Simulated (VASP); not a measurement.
Write the native input for VASP 6.6.1 that does the following.

| Item | Value |
| --- | --- |
| Task | single point |
| Functional | PBE |
| Potentials or basis | VASP PAW PBE potentials, release 64 (Mg, Se) |
| Cutoff | 520 eV |
| k mesh | 12 × 12 × 10 |
| Occupations | gaussian, width 0.1 eV |
| Spin | no spin polarisation |
| Dipole correction | no |
| Further INCAR settings | ALGO = Normal; EDIFF = 1e-06; NBANDS = 18 |

The structure of MgSe3 lies in POSCAR:

```
MgSe3
1.0
    4.9670176028      0.0000000000      0.0000000000
   -2.4835088014      4.3015634251      0.0000000000
    0.0000000000      0.0000000000      5.0233058277
Mg Se
1 3
Direct
    0.0000000000      0.0000000000      0.5000000000
    0.3333333333      0.6666666667      0.5000000000
    0.6666666667      0.3333333333      0.5000000000
    0.0000000000      0.0000000000      0.0000000000
```

The cell was generated, and may not be a known phase.

These files were run (other wordings do the same):

INCAR

```
PREC = Accurate
ENCUT = 520
EDIFF = 1E-6
ISMEAR = 0
SIGMA = 0.1
LREAL = False
LASPH = True
NELM = 80
ALGO = Normal
ISIF = 2
LWAVE = False
LCHARG = True
GGA = PE
LELF = True
LVHAR = True
NBANDS = 18
```

KPOINTS

```
Automatic mesh
0
Gamma
  12 12 10
```

Potentials or basis: VASP PAW PBE potentials, release 64 (Mg, Se).

Run with:

```bash
$ cat potpaw_PBE.64/Mg/POTCAR potpaw_PBE.64/Se/POTCAR > POTCAR
$ mpirun -np 1 vasp_std > vasp.out
```

It gave:

```json
{
  "Pressure": "0.0 GPa",
  "Band gap on the k mesh": "zero (bands 10 and 11 overlap by 1.12 eV)"
}
```

Run time: 120 s on 1 thread of Intel(R) Xeon(R) 6975P-C (Granite Rapids), with other jobs on the host, peak memory 0.38 GiB.
